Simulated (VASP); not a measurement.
# BN in VASP: notebook, part 2 of 2

VASP 6.6.1. The steps go on from the part before.

### Step 4. Single point, HSE06

Input file POSCAR:

```
BN
1.0
    2.5537100000      0.0000000000      0.0000000000
   -1.2768550000      2.2115770000      0.0000000000
    0.0000000000      0.0000000000     15.0000000000
B N
1 1
Direct
    0.3333330000      0.6666670000      0.5000000000
    0.6666670000      0.3333330000      0.5000000000
```

Input file INCAR.step1:

```
SYSTEM = BN
  PREC = Accurate
  ENCUT = 520
  EDIFF = 1E-5
  ISMEAR = -1
  SIGMA = 0.05
  LREAL = .False.
  LASPH = .True.
  NELM = 120
  ALGO = Normal
  ISIF = 2
  LWAVE = .True.
  LCHARG = .False.
  GGA = PE
  NBANDS = 11
  GGA_COMPAT = .False.
  NELMDL = -8
```

Input file INCAR.step2:

```
SYSTEM = BN
  PREC = Accurate
  ENCUT = 520
  EDIFF = 1E-6
  ISMEAR = -1
  SIGMA = 0.05
  LREAL = .False.
  LASPH = .True.
  NELM = 120
  ALGO = Normal
  ISIF = 2
  LWAVE = .False.
  LCHARG = .False.
  GGA = PE
  LHFCALC = .True.
  HFSCREEN = 0.2079
  PRECFOCK = Normal
  ISTART = 1
  NBANDS = 11
  GGA_COMPAT = .False.
```

Input file KPOINTS:

```
regular mesh
0
Gamma
  6 6 1
  0 0 0
```

Potentials or basis: VASP PAW PBE potentials, release 64 (B, N).

Run with:

```console
$ cat potpaw_PBE.64/B/POTCAR potpaw_PBE.64/N/POTCAR > POTCAR
$ cp INCAR.step1 INCAR
$ mpirun -np 1 vasp_std > vasp.out
$ cp INCAR.step2 INCAR
$ mpirun -np 1 vasp_std > vasp.out
```

OUTCAR:

```text
SYSTEM = BN
   PREC = Accurate
   ENCUT = 520
   EDIFF = 1E-6
   ISMEAR = -1
   LREAL = .False.
   LASPH = .True.
   NELM = 120
   ISIF = 2
   GGA = PE
   LHFCALC = .True.
   HFSCREEN = 0.2079
   PRECFOCK = Normal
   ISTART = 1

 ion  position               nearest neighbor table
   1  0.333  0.667  0.500-   2 1.47   2 1.47   2 1.47
   2  0.667  0.333  0.500-   1 1.47   1 1.47   1 1.47

  LATTYP: Found a hexagonal cell.
 ALAT       =     2.5537100000
 C/A-ratio  =     5.8738071277

  Lattice vectors:

 A1 = (   2.5537100000,   0.0000000000,   0.0000000000)
 A2 = (  -1.2768550000,   2.2115770000,   0.0000000000)
 A3 = (   0.0000000000,   0.0000000000,  15.0000000000)

Analysis of symmetry for initial positions (statically):
=====================================================================
 Subroutine PRICEL returns:
 Original cell was already a primitive cell.

 Routine SETGRP: Setting up the symmetry group for a
 hexagonal supercell.

 Subroutine GETGRP returns: Found 12 space group operations
 (whereof 12 operations were pure point group operations)
 out of a pool of 24 trial point group operations.

The static configuration has the point symmetry D_3h.

Analysis of symmetry for dynamics (positions and initial velocities):
=====================================================================
 Subroutine PRICEL returns:
 Original cell was already a primitive cell.

 Routine SETGRP: Setting up the symmetry group for a
 hexagonal supercell.

 Subroutine GETGRP returns: Found 12 space group operations
 (whereof 12 operations were pure point group operations)
 out of a pool of 24 trial point group operations.

The dynamic configuration has the point symmetry D_3h.

 Subroutine INISYM returns: Found 12 space group operations
[... 109 lines left out ...]
   NKREDY  =     1    reduce k-point grid by
   NKREDZ  =     1    reduce k-point grid by
   AEXX    =    0.2500 exact exchange contribution
   HFSCREEN=    0.2079 screening length (either q_TF or 0.3 A-1)
   HFSCREENC=   0.2079 screening length for correlation (either q_TF or 0.3 A-1)
   ENCUTFOCK=  -1.0 apply spherical cutoff to Coloumb kernel
   IVDW    =     0    specifies the selected vdW correction
   LEPSILON=     F    determine dielectric tensor
   LRPA    =     F    only Hartree local field effects (RPA)
 non-spin polarized calculation
  energy-cutoff  :      520.00
  volume of cell :       84.72
 maximum number of plane-waves:      2323
 NGX is ok and might be reduce to    20
  NGX = 16; NGY = 16; NGZ = 90

 number of electron       8.0000000 magnetization

 Free energy of the ion-electron system (eV)
  ---------------------------------------------------
  ext. energy  EPLUGINS =         0.00000000
  ---------------------------------------------------
  free energy    TOTEN  =       -20.34176888 eV

  energy without entropy =      -20.34176888  energy(sigma->0) =      -20.34176888

 E-fermi :  -3.8219     XC(G=0):  -2.4656

 val. band max:       -4.9147587837   @ k =   0.3333   0.3333   0.0000
 cond. band min:       0.7607982814   @ k =   0.0000   0.0000   0.0000
 fundamental gap:      5.6755570651
 Fermi energy:        -3.8219161282

 k-point     1 :       0.0000    0.0000    0.0000
  band No.  band energies     occupation
      1     -24.0041      2.00000
      2     -10.3282      2.00000
      3      -6.5452      2.00000
      4      -6.5451      2.00000
      5       0.7608      0.00000
      6       1.6612      0.00000
      7       1.9804      0.00000
      8       3.9375      0.00000
      9       4.5712      0.00000
     10       7.9293      0.00000
     11       7.9294      0.00000
[... 71 lines left out ...]
 k-point     7 :       0.3333    0.3333    0.0000
  band No.  band energies     occupation
      1     -20.2745      2.00000
      2     -13.2083      2.00000
      3     -12.7947      2.00000
      4      -4.9148      2.00000
      5       1.0169      0.00000
      6       8.5009      0.00000
      7       9.5315      0.00000
      8      10.5905      0.00000
      9      10.9633      0.00000
     10      11.6791      0.00000
     11      11.8855      0.00000

------------------------ aborting loop because EDIFF is reached ----------------------------------------

  FORCE on cell =-STRESS in cart. coord.  units (eV):
  Direction    XX          YY          ZZ          XY          YZ          ZX
  --------------------------------------------------------------------------------------
  -------------------------------------------------------------------------------------
  Total       -2.7481477     -2.7481459     -0.0159666      0.0000000      0.0000000      0.0000000
  in kB      -51.9739541    -51.9739196     -0.3019654      0.0000000      0.0000000      0.0000000
  external PRESSURE =     -34.7499464 kB  Pullay stress =       0.0000000 kB

 VOLUME and BASIS-vectors are now :
 -----------------------------------------------------------------------------
  energy-cutoff  :      520.00
  volume of cell :       84.72
      direct lattice vectors                 reciprocal lattice vectors
     2.553710000  0.000000000  0.000000000     0.391587142  0.226083017  0.000000000
    -1.276855000  2.211577000  0.000000000     0.000000000  0.452166034  0.000000000
     0.000000000  0.000000000 15.000000000     0.000000000  0.000000000  0.066666667

 POSITION                                       TOTAL-FORCE (eV/Angst)
 -----------------------------------------------------------------------------------
     -0.00000      1.47439      7.50000        -0.000000      0.000000      0.000000
      1.27686      0.73719      7.50000         0.000000      0.000000      0.000000
 -----------------------------------------------------------------------------------
    total drift:                               -0.000788      0.000438     -0.000000

  FREE ENERGIE OF THE ION-ELECTRON SYSTEM (eV)
  ---------------------------------------------------
  free  energy   TOTEN  =       -20.3417688758 eV

  energy  without entropy=      -20.3417688758  energy(sigma->0) =      -20.34176888
```

OSZICAR.step1:

```text
N       E                     dE             d eps       ncg     rms          rms(c)
DAV:   1     0.528954754589E+02    0.52895E+02   -0.35580E+03   154   0.559E+02
DAV:   2    -0.143277417088E+02   -0.67223E+02   -0.52738E+02   194   0.133E+02
DAV:   3    -0.192501662354E+02   -0.49224E+01   -0.49092E+01   206   0.446E+01
[... 13 lines left out ...]
DAV:  17    -0.175694612492E+02   -0.58161E-03   -0.17662E-04   179   0.509E-02    0.118E-02
DAV:  18    -0.175695404757E+02   -0.79227E-04   -0.22265E-05   196   0.213E-02    0.436E-03
DAV:  19    -0.175695771346E+02   -0.36659E-04   -0.24177E-06   179   0.861E-03    0.167E-03
DAV:  20    -0.175695960073E+02   -0.18873E-04   -0.98861E-07   181   0.421E-03    0.105E-03
DAV:  21    -0.175695983209E+02   -0.23136E-05   -0.61448E-08   187   0.114E-03
   1 F= -.17569598E+02 E0= -.17569598E+02  d E =-.626332E-10
```

It took 69 s on 1 thread of Intel Xeon Platinum 8375C at 2.90GHz (Ice Lake), shared host; peak memory 0.29 GiB.

What came out:

```
Free energy            : -20.3418 eV
Band gap on the k mesh : 5.68 eV, indirect (least direct gap 5.93 eV)
```

Levels at points of the mesh, in eV from the valence-band top:
```
           k point  band 1  band 2  band 3  band 4  band 5  band 6  band 7  band 8  band 9
(0.00, 0.00, 0.00)  -19.09   -5.41   -1.63   -1.63    5.68    6.58    6.90    8.85    9.49
(0.50, 0.00, 0.00)  -15.93   -9.54   -4.50   -0.92    6.02   10.69   13.31   13.63   13.93
```

Caveat: the k points lie up to 0.47 Å⁻¹ apart; the PAW data sets were made with another functional, which shifts forces and pressure a little.

### Step 5. Relaxation of the atoms, PBEsol

Input file INCAR:

```
SYSTEM = BN
PREC = Accurate
ENCUT = 520
EDIFF = 1E-7
ISMEAR = -1
SIGMA = 0.05
LREAL = .FALSE.
LASPH = .TRUE.
NELM = 120
ALGO = Normal
ISIF = 2
LWAVE = .FALSE.
LCHARG = .FALSE.
GGA = PS
IBRION = 2
NSW = 100
EDIFFG = -0.03
GGA_COMPAT = .FALSE.
NELMIN = 4
NELMDL = -8
```

Input file KPOINTS:

```
regular mesh
0
G
  9 9 1
  0 0 0
```

POSCAR is that of step 4.

Potentials or basis: VASP PAW PBE potentials, release 64 (B, N).

Run with:

```console
$ cat potpaw_PBE.64/B/POTCAR potpaw_PBE.64/N/POTCAR > POTCAR
$ mpirun -np 1 vasp_std > vasp.out
```

OUTCAR:

```text
SYSTEM = BN
   PREC = Accurate
   ENCUT = 520
   EDIFF = 1E-7
   ISMEAR = -1
   LREAL = .FALSE.
   LASPH = .TRUE.
   NELM = 120
   ISIF = 2
   GGA = PS
   IBRION = 2
   NSW = 100
   EDIFFG = -0.03
   NELMIN = 4
   NELMDL = -8

 ion  position               nearest neighbor table
   1  0.333  0.667  0.500-   2 1.47   2 1.47   2 1.47
   2  0.667  0.333  0.500-   1 1.47   1 1.47   1 1.47

  LATTYP: Found a hexagonal cell.
 ALAT       =     2.5537100000
[... 310 lines left out ...]

  FORCE on cell =-STRESS in cart. coord.  units (eV):
  Direction    XX          YY          ZZ          XY          YZ          ZX
  --------------------------------------------------------------------------------------
  -------------------------------------------------------------------------------------
  Total       -2.2549094     -2.2549079     -0.0179246      0.0000000      0.0000000     -0.0000000
  in kB      -42.6456541    -42.6456258     -0.3389958      0.0000000      0.0000000     -0.0000000
  external PRESSURE =     -28.5434253 kB  Pullay stress =       0.0000000 kB

 VOLUME and BASIS-vectors are now :
 -----------------------------------------------------------------------------
  energy-cutoff  :      520.00
  volume of cell :       84.72
      direct lattice vectors                 reciprocal lattice vectors
     2.553710000  0.000000000  0.000000000     0.391587142  0.226083017  0.000000000
    -1.276855000  2.211577000  0.000000000     0.000000000  0.452166034  0.000000000
     0.000000000  0.000000000 15.000000000     0.000000000  0.000000000  0.066666667

 POSITION                                       TOTAL-FORCE (eV/Angst)
 -----------------------------------------------------------------------------------
     -0.00000      1.47439      7.50000        -0.000000      0.000000      0.000000
      1.27686      0.73719      7.50000         0.000000     -0.000000      0.000000
 -----------------------------------------------------------------------------------
    total drift:                               -0.000820      0.000491      0.000000

  FREE ENERGIE OF THE ION-ELECTRON SYSTEM (eV)
  ---------------------------------------------------
  free  energy   TOTEN  =       -18.2312381156 eV

  energy  without entropy=      -18.2312381155  energy(sigma->0) =      -18.23123812

 reached required accuracy - stopping structural energy minimisation
```

OSZICAR:

```text
N       E                     dE             d eps       ncg     rms          rms(c)
DAV:   1     0.644050372203E+02    0.64405E+02   -0.35265E+03   192   0.750E+02
DAV:   2    -0.151606241096E+02   -0.79566E+02   -0.67723E+02   280   0.146E+02
DAV:   3    -0.198412062687E+02   -0.46806E+01   -0.46806E+01   224   0.600E+01
[... 14 lines left out ...]
DAV:  18    -0.182311867860E+02   -0.94944E-04   -0.93084E-06   312   0.180E-02    0.410E-03
DAV:  19    -0.182312332099E+02   -0.46424E-04   -0.36289E-06   256   0.877E-03    0.857E-04
DAV:  20    -0.182312356885E+02   -0.24786E-05   -0.11723E-07   296   0.234E-03    0.360E-04
DAV:  21    -0.182312380331E+02   -0.23446E-05   -0.64105E-08   248   0.123E-03    0.855E-05
DAV:  22    -0.182312381156E+02   -0.82480E-07   -0.21221E-09   248   0.298E-04
   1 F= -.18231238E+02 E0= -.18231238E+02  d E =-.182312E+02
```

CONTCAR:

```text
BN
   1.00000000000000
     2.5537100000000001    0.0000000000000000    0.0000000000000000
    -1.2768550000000001    2.2115770000000001    0.0000000000000000
     0.0000000000000000    0.0000000000000000   15.0000000000000000
  B               N
     1     1
Direct
     0.3333330000000032    0.6666669999999968    0.5000000000000000
     0.6666669999999968    0.3333330000000032    0.5000000000000000

  0.00000000E+00  0.00000000E+00  0.00000000E+00
  0.00000000E+00  0.00000000E+00  0.00000000E+00
```

Wall time 12 s (1 thread of Intel Xeon Platinum 8375C at 2.90GHz (Ice Lake), shared host); peak memory 0.19 GiB.

What came out:

- Free energy: -18.2312 eV
- Band gap on the k mesh: 4.49 eV, direct

Final structure:
```
CELL_PARAMETERS angstrom
2.55371 0.00000 0.00000
-1.27686 2.21158 0.00000
0.00000 0.00000 15.00000
ATOMIC_POSITIONS crystal
B 0.33333 0.66667 0.50000
N 0.66667 0.33333 0.50000
```

Caveat: the relaxation stopped at its first step, so nothing moved; the PAW data sets were made with another functional, which shifts forces and pressure a little.

### Step 6. The runs side by side

| task | level | cell | k mesh | cutoff (eV) | grid for exact exchange (PRECFOCK) | screening parameter | gap on the mesh (eV) |
| --- | --- | --- | --- | --- | --- | --- | --- |
| single point | PBEsol | as given | 9 × 9 × 1 | 520 | - | - | 4.49 |
| single point | r2SCAN | as given | 6 × 6 × 1 | 580 | - | - | 5.25 |
| single point | HSE06 | as given | 6 × 6 × 1 | 520 | Normal | 0.2079 1/Å | 5.68 |
| relaxation of the atoms | PBEsol | atoms relaxed | 9 × 9 × 1 | 520 | - | - | 4.49 |

Alike in all rows: potentials or basis VASP PAW PBE potentials, release 64 (B, N); no spin polarisation; smearing fermi-dirac 0.05 eV.

Caveats: some runs use coarse meshes; the PAW data sets were made with another functional, which shifts forces and pressure a little; the relaxation stopped at its first step, so nothing moved (some runs).

Absolute energies hang on the potentials; compare differences alone.
